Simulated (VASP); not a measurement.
A run of VASP 6.6.1 is set up as follows.

Contents of INCAR:

```
SYSTEM = Al4Bi3Sb
PREC = Accurate
ENCUT = 500
EDIFF = 1E-6
ISMEAR = -1
SIGMA = 0.02
LREAL = .FALSE.
LASPH = .TRUE.
NELM = 120
ALGO = Normal
ISIF = 2
LWAVE = .FALSE.
LCHARG = .FALSE.
GGA = PE
NBANDS = 41
GGA_COMPAT = .FALSE.
```

Contents of KPOINTS:

```
regular mesh
0
G
  6 6 6
  0 0 0
```

File POSCAR:

```
Al4Bi3Sb
1.0
   -3.2208451916      3.2208451916      6.4420827115
    3.2208451916     -3.2208451916      6.4420827115
    3.2208451916      3.2208451916     -6.4420827115
Sb Al Bi
1 4 3
Direct
    0.0000000000      0.0000000000      0.0000000000
    0.6317305907      0.6317305907      0.5099082458
    0.8781776550      0.3682694093      0.0000000000
    0.1218223450      0.1218223450      0.4900917542
    0.3682694093      0.8781776550      0.0000000000
    0.2500000000      0.7500000000      0.5000000000
    0.5000000000      0.5000000000      0.0000000000
    0.7500000000      0.2500000000      0.5000000000
```

Potentials or basis: VASP PAW PBE potentials, release 64 (Sb, Al, Bi_d).

Command:

```console
$ cat potpaw_PBE.64/Sb/POTCAR potpaw_PBE.64/Al/POTCAR potpaw_PBE.64/Bi_d/POTCAR > POTCAR
$ mpirun -np 1 vasp_std > vasp.out
```

**Question.** What does it give for the pressure?

**Answer.** -1.1 GPa.

**Question.** Predict the largest force.

**Answer.** 0.012 eV/Å.

**Question.** Predict the band gap on the k mesh.

**Answer.** Zero (filled and empty bands touch).

Forces in eV/Å, atoms in the order of the input:
```
Sb   0.000  0.000  0.000
Al  -0.006 -0.006 -0.008
Al   0.006 -0.006  0.008
Al   0.006  0.006 -0.008
Al  -0.006  0.006  0.008
Bi   0.000  0.000  0.000
Bi   0.000  0.000  0.000
Bi   0.000  0.000  0.000
```

Caveat: spin-orbit coupling is left out, which moves the levels of the heavy elements.

The PBE single point behind this (8 atoms in its input) took 3.5 min of wall time on one MPI rank of AMD EPYC 9R45 (Zen 5). The host was shared with other jobs, which can slow a run.
